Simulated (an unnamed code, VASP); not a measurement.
NaTaSe2 in VASP and in the unnamed code

```
Na Ta Se
1.0
     3.86827    0.00000    0.00000
     0.00000    3.86827    0.00000
     0.00000    0.00000    5.30263
Na Ta Se
1 1 2
Direct
  0.00000 0.00000 0.50000
  0.50000 0.50000 0.00000
  0.50000 0.50000 0.50000
  0.00000 0.00000 0.00000
```

Alike in both runs: functional PBE; k mesh 12 × 12 × 10; occupations gaussian, width 0.1 eV; no spin polarisation.

The unnamed code relaxed the structure, and its values are those at the end. VASP's run is a single point on that final structure, the one shown.

|  | VASP | unnamed code |
| --- | --- | --- |
| version | VASP 6.6.1 | unnamed code |
| potentials or method | VASP PAW PBE potentials, release 64 (Na_pv, Ta_pv, Se) | scalar-relativistic, plane waves, PAW |
| plane-wave cutoff (eV) | 520 | 420 |
| valence electrons in the cell | 30 | 54 |

```csv
,VASP,unnamed code,unnamed code less VASP
gap on the k mesh at the Fermi level (eV),none,none,-
pressure (GPa),0.2,0.0,-0.16
```

A gap of «none» marks a metal or a gap that the smearing closes. VASP's potentials hold 30 valence electrons a cell and the unnamed code's 54, so a difference there can come from the potentials and not from the codes.

Neither program's run includes spin-orbit coupling.

How long it took:

|  | VASP | unnamed code |
| --- | --- | --- |
| wall time | not given | 122 s |
| run on | 1 core | 1 thread |
| processor | Intel Xeon 6975P-C (Granite Rapids) | AMD EPYC 7R43 (Zen 3) |
| launch command | `mpirun -np 1 vasp_std > vasp.out` | `dft run input.yaml --threads 1 --pin off --max-ram 2048MiB --backend cpu --events-out ev --progress --plain --runs-dir out` |

Each run was timed once on a shared host, so it is rough. The unnamed code's time covers its whole relaxation, of 5 steps. The unnamed code was a development build. These times show the scale of the cost.
